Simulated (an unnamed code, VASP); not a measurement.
## Hf2Ti2Ge3: VASP beside the unnamed code

```
Hf Ti Ge
1.0
     4.73623    0.00000    0.00000
    -2.36812    4.10170    0.00000
     0.00000    0.00000    7.53871
Hf Ti Ge
2 2 3
Cartesian
  0.0000 2.7345 0.0000
  2.3681 1.3672 0.0000
  0.0000 2.7345 3.7694
  2.3681 1.3672 3.7694
  0.0000 0.0000 0.0000
  0.0000 0.0000 2.5236
  0.0000 0.0000 5.0151
```

Alike in both runs: functional PBE; k mesh 4 × 4 × 2; occupations gaussian, width 0.2 eV; no spin polarisation.

The unnamed code relaxed the structure, and its values are those at the end. VASP's run is a single point on that final structure, the one shown.

|  | VASP | unnamed code |
| --- | --- | --- |
| version | VASP 6.6.1 | unnamed code |
| potentials or method | VASP PAW PBE potentials, release 64 (Hf_pv, Ti_sv, Ge_d) | scalar-relativistic, plane waves, PAW |
| plane-wave cutoff (eV) | 620 | 420 |
| valence electrons in the cell | 86 | 118 |

VASP gave:

| Quantity | Value |
| --- | --- |
| gap on the k mesh at the Fermi level (eV) | none |
| pressure (GPa) | -0.3 |
| rms of the force components (eV/Å) | 0.005 |

What did the unnamed code give for the same quantities?

gap on the k mesh at the Fermi level (eV): none; pressure (GPa): -0.1; rms of the force components (eV/Å): 0.006.

A gap of «none» marks a metal or a gap that the smearing closes. VASP's potentials hold 86 valence electrons a cell and the unnamed code's 118, so a difference there can come from the potentials and not from the codes.

The k mesh is coarse, so the values compare programs but aren't converged. Spin-orbit coupling is off throughout.

Run times:

- unnamed code: 43 s of wall time on 1 thread of an Intel Xeon Platinum 8488C (Sapphire Rapids), started by `dft run input.yaml --threads 1 --pin off --max-ram 2560MiB --backend cpu --events-out ev --progress --plain --runs-dir out`.

Each time is that of a single run on a host shared with other jobs, which can slow it. The unnamed code's time covers its whole relaxation, of 9 steps. The unnamed code was a development build. These times show the scale of the cost.
